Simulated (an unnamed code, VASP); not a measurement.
**One calculation of CuCl2, two programs**

The input INCAR:

```
  PREC = Accurate
  ENCUT = 520
  EDIFF = 1E-7
  ISMEAR = -1
  SIGMA = 0.05
  LREAL = False
  LASPH = True
  NELM = 60
  ALGO = Normal
  ISIF = 2
  LWAVE = False
  LCHARG = False
  GGA = PS
  NBANDS = 20
```

Contents of KPOINTS:

```
regular mesh
0
Gamma
  8 8 8
```

File POSCAR:

```
CuCl2
1.0
   -2.2697922763      2.2697922763      6.9053341452
    2.2697922763     -2.2697922763      6.9053341452
    2.2697922763      2.2697922763     -6.9053341452
Cu Cl
1 2
Direct
    0.0000000000      0.0000000000      0.0000000000
    0.0000000000      0.5000000000      0.5000000000
    0.5000000000      0.0000000000      0.5000000000
```

File input.yaml:

```yaml
crystal:
  lattice:
    - [-2.2697922763, 2.2697922763, 6.9053341452]
    - [2.2697922763, -2.2697922763, 6.9053341452]
    - [2.2697922763, 2.2697922763, -6.9053341452]
  atoms:
    - { symbol: Cu, position: [0.0, 0.0, 0.0] }
    - { symbol: Cl, position: [0.0, 0.5, 0.5] }
    - { symbol: Cl, position: [0.5, 0.0, 0.5] }
hamiltonian:
  xc: pbesol
  pseudopotentials: { kind: paw }
kpoints:
  mp_grid: { grid: [8, 8, 8] }
scf:
  occupations: { method: fermi_dirac, width: 0.05 }
output:
  forces: true
  stress: true
  eigenvalues: true
  write_density: true
  write_potential: true
  elf: true
  volumetric_format: npy
```

Alike in both runs: task single point; functional PBEsol; k mesh 8 × 8 × 8; occupations fermi-dirac, width 0.05 eV; no spin polarisation.

|  | VASP | unnamed code |
| --- | --- | --- |
| version | VASP 6.6.1 | unnamed code |
| potentials or method | VASP PAW PBE potentials, release 64 (Cu, Cl) | unnamed-code PAW |
| plane-wave cutoff (eV) | 520 | 420 |
| valence electrons in the cell | 25 | 33 |

```csv
,VASP,unnamed code,unnamed code less VASP
gap on the k mesh at the Fermi level (eV),none,none,-
pressure (GPa),-1.3,-1.3,-0.02
"traceless stress, the component that is largest in VASP (GPa)",1.23,1.29,+0.056
```

VASP's potentials were made for PBE, not for PBEsol. A gap of «none» marks a metal or a gap that the smearing closes. VASP's potentials hold 25 valence electrons a cell and the unnamed code's 33, so a difference there can come from the potentials and not from the codes.

Time and hardware:

|  | VASP | unnamed code |
| --- | --- | --- |
| wall time | not given | 7 s |
| run on | 1 core | 2 threads |
| processor | Intel Xeon 6975P-C (Granite Rapids) | Arm Neoverse V1 |
| launch command | `mpirun -np 1 vasp_std > vasp.out` | `dft run input.yaml --threads 2 --pin off --max-ram 5632MiB --backend cpu --events-out ev --progress --plain --runs-dir out` |

Each run was timed once on a host shared with other jobs, which can slow it. A time includes anything else that the run computed. The unnamed code was a development build. These times show the scale of the cost.
